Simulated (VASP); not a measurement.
# Co (Fm-3m) in VASP: a series of runs, part 2 of 2

VASP 6.6.1.

## 3. Single point, PBE, collinear spin

Input file INCAR:

```
ALGO = Normal
EDIFF = 1E-6
ENCUT = 520
GGA = PE
ISIF = 2
ISMEAR = -1
ISPIN = 2
LASPH = T
LCHARG = T
LELF = T
LMAXMIX = 4
LORBIT = 11
LREAL = F
LVHAR = T
LWAVE = F
MAGMOM = 3 0
NBANDS = 20
NELM = 150
PREC = Accurate
SIGMA = 0.1
```

Input file KPOINTS:

```
k-points
0
Gamma
  7 14 14
```

Input file POSCAR:

```
Co
1.0
    0.0000000000      3.5921000000      3.5921000000
    1.7960500000      0.0000000000      1.7960500000
    1.7960500000      1.7960500000      0.0000000000
Co
2
Direct
    0.0000000000      0.0000000000      0.0000000000
    0.5000000000      0.0000000000      0.0000000000
```

Potentials or basis: VASP PAW PBE potentials, release 64 (Co).

Started as:

```bash
$ cat potpaw_PBE.64/Co/POTCAR > POTCAR
$ mpirun -np 1 vasp_std > vasp.out
```

OUTCAR:

```text
EDIFF = 1E-6
   ENCUT = 520
   GGA = PE
   ISIF = 2
   ISMEAR = -1
   ISPIN = 2
   LASPH = T
   LORBIT = 11
   LREAL = F
   NELM = 150
   PREC = Accurate

 ion  position               nearest neighbor table
   1  0.000  0.000  0.000-   2 2.54   2 2.54   2 2.54   2 2.54   2 2.54   2 2.54
   2  0.500  0.000  0.000-   1 2.54   1 2.54   1 2.54   1 2.54   1 2.54   1 2.54

  LATTYP: Found a trigonal (rhomboedric) cell.
 ALAT       =     4.3994060525
 COS(alpha) =     0.8333333333

  Lattice vectors:

 A1 = (   1.7960500000,  -1.7960500000,  -3.5921000000)
 A2 = (   3.5921000000,  -1.7960500000,  -1.7960500000)
 A3 = (   1.7960500000,  -3.5921000000,  -1.7960500000)

Analysis of symmetry for initial positions (statically):
=====================================================================
 Subroutine PRICEL returns following result:

  LATTYP: Found a face centered cubic cell.
 ALAT       =     3.5921000000

  Lattice vectors:

 A1 = (   0.0000000000,   1.7960500000,   1.7960500000)
 A2 = (   1.7960500000,   0.0000000000,   1.7960500000)
 A3 = (   1.7960500000,   1.7960500000,   0.0000000000)

   2 primitive cells build up your supercell.

 Routine SETGRP: Setting up the symmetry group for a
 trigonal (rhombohedral) supercell.

 Subroutine GETGRP returns: Found 12 space group operations
 (whereof 12 operations were pure point group operations)
 out of a pool of 12 trial point group operations.

The static configuration has the point symmetry D_3d.

Analysis of symmetry for dynamics (positions and initial velocities):
=====================================================================
 Subroutine PRICEL returns following result:

  LATTYP: Found a face centered cubic cell.
 ALAT       =     3.5921000000

  Lattice vectors:

 A1 = (   0.0000000000,   1.7960500000,   1.7960500000)
 A2 = (   1.7960500000,   0.0000000000,   1.7960500000)
 A3 = (   1.7960500000,   1.7960500000,   0.0000000000)

   2 primitive cells build up your supercell.

 Routine SETGRP: Setting up the symmetry group for a
 trigonal (rhombohedral) supercell.

 Subroutine GETGRP returns: Found 12 space group operations
 (whereof 12 operations were pure point group operations)
 out of a pool of 12 trial point group operations.

The dynamic configuration has the point symmetry D_3d.

Analysis of structural, dynamic, and magnetic symmetry:
=====================================================================
 Subroutine PRICEL returns:
 Original cell was already a primitive cell.

 Routine SETGRP: Setting up the symmetry group for a
 trigonal (rhombohedral) supercell.

 Subroutine GETGRP returns: Found 12 space group operations
 (whereof 12 operations were pure point group operations)
 out of a pool of 12 trial point group operations.

The overall configuration has the point symmetry D_3d.

 Subroutine INISYM returns: Found 12 space group operations
 (whereof 12 operations are pure point group operations),
 and found     1 'primitive' translations

[... 100 lines left out ...]
   ions per type =               2
   NGX,Y,Z   is equivalent  to a cutoff of  13.09, 13.09, 13.09 a.u.
   NGXF,Y,Z  is equivalent  to a cutoff of  26.18, 26.18, 26.18 a.u.
 SYSTEM =  unknown system
   PREC   = accura    normal or accurate (medium, high low for compatibility)
   ISTART =      0    job   : 0-new  1-cont  2-samecut
   ICHARG =      2    charge: 1-file 2-atom 10-const
   ISPIN  =      2    spin polarized calculation?
   LNONCOLLINEAR =      F non collinear calculations
   LSORBIT =      F    spin-orbit coupling
   LASPH  =      T    aspherical Exc in radial PAW
   ENCUT  =  520.0 eV  38.22 Ry    6.18 a.u.   9.45  4.72  4.72*2*pi/ulx,y,z
   NELM   =    150;   NELMIN=  2; NELMDL= -5     # of ELM steps
   EDIFF  = 0.1E-05   stopping-criterion for ELM
   LREAL  =      F    real-space projection
   EDIFFG = 0.1E-04   stopping-criterion for IOM
   NSW    =      0    number of steps for IOM
   IBRION =     -1    ionic relax: 0-MD 1-quasi-New 2-CG
   NFREE  =      0    steps in history (QN), initial steepest desc. (CG)
   ISIF   =      2    stress and relaxation
   ISYM   =      2    0-nonsym 1-usesym 2-fastsym
   POTIM  = 0.5000    time-step for ionic-motion
   TEBEG  =    0.0;   TEEND  =   0.0 temperature during run
   PSTRESS=    0.0 pullay stress
   NELECT =      18.0000    total number of electrons
   NUPDOWN=      -1.0000    fix difference up-down
   EMIN   =  10.00;   EMAX   =-10.00  energy-range for DOS
   EFERMI =   0.00;   METHOD = LEGACY
   ISMEAR =    -1;   SIGMA  =   0.10  broadening in eV -4-tet -1-fermi 0-gaus
   EFERMI_NEDOS =   21; number of points for ismear=-14 and -15
   IALGO  =     38    algorithm
   IMIX   =      4    mixing-type and parameters
     AMIX     =   0.40;   BMIX     =  1.00
     AMIX_MAG =   1.60;   BMIX_MAG =  1.00
  volume/ion in A,a.u.               =      11.59        78.20
  Fermi-wavevector in a.u.,A,eV,Ry     =   1.504852  2.843759 30.811493  2.264581
  Thomas-Fermi vector in A             =   2.615778
   LORBIT       =     11    0 simple, 1 ext, 2 COOP (PROOUT), +10 PAW based schemes
   GGA     = PE    functional components
   LHFCALC =     F    Hartree Fock is set to
   AEXX    =    0.0000 exact exchange contribution
   IVDW    =     0    specifies the selected vdW correction
   LEPSILON=     F    determine dielectric tensor
   LRPA    =     F    only Hartree local field effects (RPA)
 spin polarized calculation
  energy-cutoff  :      520.00
  volume of cell :       23.17
 maximum number of plane-waves:       641
 NGX is ok and might be reduce to    40
   NGX = 19   NGY =  9   NGZ =  9

 number of electron      18.0000011 magnetization       3.4062192

 Free energy of the ion-electron system (eV)
  ---------------------------------------------------
  ext. energy  EPLUGINS =         0.00000000
  ---------------------------------------------------
  free energy    TOTEN  =       -14.02426446 eV

  energy without entropy =      -13.94305274  energy(sigma->0) =      -13.98365860

 E-fermi :   9.4646     XC(G=0): -13.0228

 val. band max:        9.4572234172   @ k =  -0.1429   0.2143   0.0714
 cond. band min:       9.4663221093   @ k =   0.4286   0.3571   0.0000
 fundamental gap:      0.0090986921
 Fermi energy:         9.4646143107

 spin component 1

 k-point     1 :       0.0000    0.0000    0.0000
  band No.  band energies     occupation
      1       0.8155      1.00000
      2       4.5236      1.00000
      3       6.6752      1.00000
      4       6.6752      1.00000
      5       6.8091      1.00000
      6       6.8091      1.00000
[... 541 lines left out ...]
     19      34.1986      0.00000
     20      35.5775      0.00000

 [... further k-points ...]

 spin component 2

 k-point     1 :       0.0000    0.0000    0.0000
  band No.  band energies     occupation
      1       0.8280      1.00000
      2       5.4673      1.00000
      3       8.4353      0.99997
      4       8.4354      0.99997
      5       8.4354      0.99997
      6       8.4448      0.99996
[... 541 lines left out ...]
     19      34.1577      0.00000
     20      35.8895      0.00000

 [... further k-points ...]

------------------------ aborting loop because EDIFF is reached ----------------------------------------

  FORCE on cell =-STRESS in cart. coord.  units (eV):
  Direction    XX          YY          ZZ          XY          YZ          ZX
  --------------------------------------------------------------------------------------
  -------------------------------------------------------------------------------------
  Total       -1.5781276     -1.5781276     -1.5781276      0.0000307     -0.0000307      0.0000307
  in kB     -109.1031839   -109.1031839   -109.1031839      0.0021214     -0.0021214      0.0021214
  external PRESSURE =    -109.1031839 kB  Pullay stress =       0.0000000 kB

 VOLUME and BASIS-vectors are now :
 -----------------------------------------------------------------------------
  energy-cutoff  :      520.00
  volume of cell :       23.17
      direct lattice vectors                 reciprocal lattice vectors
     0.000000000  3.592100000  3.592100000    -0.139194343  0.139194343  0.139194343
     1.796050000  0.000000000  1.796050000     0.278388686 -0.278388686  0.278388686
     1.796050000  1.796050000  0.000000000     0.278388686  0.278388686 -0.278388686

 POSITION                                       TOTAL-FORCE (eV/Angst)
 -----------------------------------------------------------------------------------
      0.00000      0.00000      0.00000         0.000000     -0.000000      0.000000
      0.00000      1.79605      1.79605        -0.000000      0.000000     -0.000000
 -----------------------------------------------------------------------------------
    total drift:                               -0.000000     -0.000000     -0.000000

  FREE ENERGIE OF THE ION-ELECTRON SYSTEM (eV)
  ---------------------------------------------------
  free  energy   TOTEN  =       -14.0242644587 eV

  energy  without entropy=      -13.9430527441  energy(sigma->0) =      -13.98365860

 total charge

# of ion       s       p       d       tot
------------------------------------------
    1        0.465   0.470   7.216   8.151
    2        0.465   0.470   7.215   8.150
--------------------------------------------------
tot          0.930   0.941  14.431  16.301

 magnetization (x)

# of ion       s       p       d       tot
------------------------------------------
    1       -0.011  -0.046   1.787   1.730
    2       -0.011  -0.047   1.789   1.732
--------------------------------------------------
tot         -0.021  -0.093   3.576   3.462
```

OSZICAR:

```text
N       E                     dE             d eps       ncg     rms          rms(c)
DAV:   1     0.867009085618E+02    0.86701E+02   -0.74978E+03 12152   0.113E+03
DAV:   2    -0.112556680670E+02   -0.97957E+02   -0.88264E+02 11752   0.215E+02
[... 11 lines left out ...]
DAV:  14    -0.140236639044E+02   -0.53452E-02   -0.11609E-02 16380   0.237E+00    0.325E-01
DAV:  15    -0.140223245359E+02    0.13394E-02   -0.48638E-03 17116   0.155E+00    0.478E-01
DAV:  16    -0.140240340627E+02   -0.17095E-02   -0.18021E-03 16564   0.100E+00    0.194E-01
DAV:  17    -0.140242560442E+02   -0.22198E-03   -0.42646E-04 17512   0.393E-01    0.435E-02
DAV:  18    -0.140242650889E+02   -0.90447E-05   -0.40374E-05 14972   0.963E-02    0.223E-02
DAV:  19    -0.140242644587E+02    0.63014E-06   -0.35688E-06 10212   0.286E-02
   1 F= -.14024264E+02 E0= -.13983659E+02  d E =-.812117E-01  mag=     3.4055
```

stdout:

```text
POSCAR found type information on POSCAR Co
 POSCAR found :  1 types and       2 ions
 scaLAPACK will be used
 LDA part: xc-table for (Slater+PW92), standard interpolation
 -----------------------------------------------------------------------------
|                                                                             |
|           W    W    AA    RRRRR   N    N  II  N    N   GGGG   !!!           |
|           W    W   A  A   R    R  NN   N  II  NN   N  G    G  !!!           |
|           W    W  A    A  R    R  N N  N  II  N N  N  G       !!!           |
|           W WW W  AAAAAA  RRRRR   N  N N  II  N  N N  G  GGG   !            |
|           WW  WW  A    A  R   R   N   NN  II  N   NN  G    G                |
|           W    W  A    A  R    R  N    N  II  N    N   GGGG   !!!           |
|                                                                             |
|     Your reciprocal lattice and k-lattice belong to different lattice       |
|     classes:                                                                |
|                                                                             |
|        The reciprocal lattice is rhombohedral (trigonal),                   |
|        whereas your k-lattice is body-centered cubic.                       |
|                                                                             |
|     Results are often still useful ...                                      |
|                                                                             |
 -----------------------------------------------------------------------------

 POSCAR, INCAR and KPOINTS ok, starting setup
 FFT: planning ... GRIDC
 FFT: planning ... GRID_SOFT
 FFT: planning ... GRID
 WAVECAR not read
 entering main loop
```

It took 73 s on 1 thread of Intel Xeon 6975P-C (Granite Rapids), shared host; peak memory 0.22 GiB.

What came out:

| Property | Result |
| --- | --- |
| Free energy | -14.0243 eV |
| Pressure | -10.9 GPa |
| Net moment | 3.41 μB per cell |
| Site moments | Co +1.73 μB |
| Valence electrons inside the program's atomic spheres | Co 8.15 |

Levels at points of the mesh, in eV from the Fermi level:
Spin up:
```tsv
k point	band 8	band 9	band 10	band 11	band 12	band 13	band 14	band 15
(0.00, 0.00, 0.00)	-1.75	-1.75	-0.92	-0.92	-0.26	5.54	21.06	22.47
(0.00, 0.50, 0.00)	-0.92	-0.67	-0.67	-0.26	2.39	5.54	8.89	14.21
```
Spin down:
| k point | band 5 | band 6 | band 7 | band 8 | band 9 | band 10 |
| --- | --- | --- | --- | --- | --- | --- |
| (0.00, 0.00, 0.00) | -1.03 | -1.02 | -1.02 | -0.31 | 0.32 | 0.32 |
| (0.00, 0.50, 0.00) | -1.02 | -0.31 | 1.05 | 1.05 | 1.12 | 1.20 |

Caveat: the cell stands under tension.

## 4. Single point, PBE

Input file INCAR:

```
SYSTEM = Co
PREC     = Accurate       ! precision mode
ENCUT    = 520            ! plane-wave cutoff, eV
EDIFF    = 1E-6           ! SCF threshold, eV
ISMEAR   = -1             ! smearing method
SIGMA    = 0.1            ! smearing width, eV
LREAL    = .False.        ! projectors in reciprocal space
LASPH    = .True.         ! aspherical terms in the spheres
NELM     = 60             ! most SCF steps
ALGO     = Normal         ! electronic algorithm
ISIF     = 2              ! what is computed and relaxed
LWAVE    = .False.        ! write WAVECAR
LCHARG   = .True.         ! write CHGCAR
GGA      = PE             ! functional
LELF     = .True.         ! ELF
LVHAR    = .True.       
NBANDS   = 16             ! bands
```

Input file KPOINTS:

```
Automatic mesh
0
Gamma
  7 14 14
  0 0 0
```

POSCAR is that of step 3.

Started as:

```bash
$ cat potpaw_PBE.64/Co/POTCAR > POTCAR
$ mpirun -np 1 vasp_std > vasp.out
```

Wall time 45 s (1 thread of Intel Xeon Platinum 8488C (Sapphire Rapids), shared host); peak memory 0.17 GiB.

The run converged. Its results:

* Free energy: -13.5555 eV
* Pressure: -21.9 GPa
* Band gap on the k mesh: zero (bands 9 and 10 overlap by 0.87 eV)

Levels at points of the mesh, in eV from the Fermi level:
| k point | band 6 | band 7 | band 8 | band 9 | band 10 | band 11 | band 12 | band 13 |
| --- | --- | --- | --- | --- | --- | --- | --- | --- |
| (0.00, 0.00, 0.00) | -1.60 | -1.60 | -0.47 | -0.47 | 0.03 | 0.29 | 0.29 | 6.30 |
| (0.00, 0.50, 0.00) | 0.03 | 0.28 | 0.29 | 0.29 | 0.48 | 0.48 | 2.69 | 6.30 |

Caveat: the cell stands under tension; the run has no spin polarisation. Spin polarisation is off, so any magnetic state and its effect on volume and gap are missing.

## 5. The runs side by side

```tsv
spin	gap on the mesh (eV)	pressure (GPa)	moment (μB)
collinear, ferromagnetic start	none	-10.8	3.40
collinear	none	-10.9	3.41
off	none	-21.9	-
```

Alike in all rows: task single point; level PBE; potentials or basis VASP PAW PBE potentials, release 64 (Co); cell as given; k mesh 7 × 14 × 14; cutoff (eV) 520; smearing fermi-dirac 0.1 eV.

Caveats: the cell stands under tension.

Absolute energies hang on the potentials; compare differences alone.
